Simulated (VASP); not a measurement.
**Rb: single point with LDA**

The system is Rb.

```
CELL_PARAMETERS angstrom
-3.02407 3.02407 2.69405
3.02407 -3.02407 2.69405
2.74119 2.74119 -2.69405
ATOMIC_POSITIONS crystal
Rb 0.00000 0.00000 0.00000
```

| Property | Result |
| --- | --- |
| Program | VASP 6.6.1 |
| Task | single point |
| Functional | LDA |
| Potentials or basis | VASP PAW LDA potentials, release 64 (Rb_sv) |
| Cutoff | 520 eV |
| k mesh | 12 × 12 × 12 |
| Occupations | gaussian, width 0.15 eV |
| Spin | no spin polarisation |

The pressure is -0.4 GPa and the band gap on the k mesh is zero (an odd number of electrons rules out a gap without spin polarisation).

Stress tensor (GPa, compression positive):
```
-0.38  0.17  0.00
 0.17 -0.38  0.00
 0.00  0.00 -0.35
```

Levels at points of the mesh, in eV from the Fermi level:
```
           k point  band 1  band 2  band 3  band 4  band 5  band 6  band 7  band 8
(0.00, 0.00, 0.00)  -28.79  -12.90  -12.89  -12.88   -2.01    3.23    3.49    3.96
(0.50, 0.00, 0.00)  -28.79  -13.01  -12.93  -12.89    0.25    0.91    2.39    4.26
(0.50, 0.50, 0.00)  -28.79  -12.98  -12.91  -12.88   -0.09    0.56    2.76    4.32
(0.00, 0.00, 0.50)  -28.79  -13.02  -12.94  -12.89    0.31    0.98    2.79    3.77
(0.50, 0.50, 0.50)  -28.79  -13.00  -12.96  -12.95    1.21    1.32    3.10    3.11
```

It used 250 s of CPU time on 1 thread of Intel(R) Xeon(R) Processor (Emerald Rapids) (shared host).
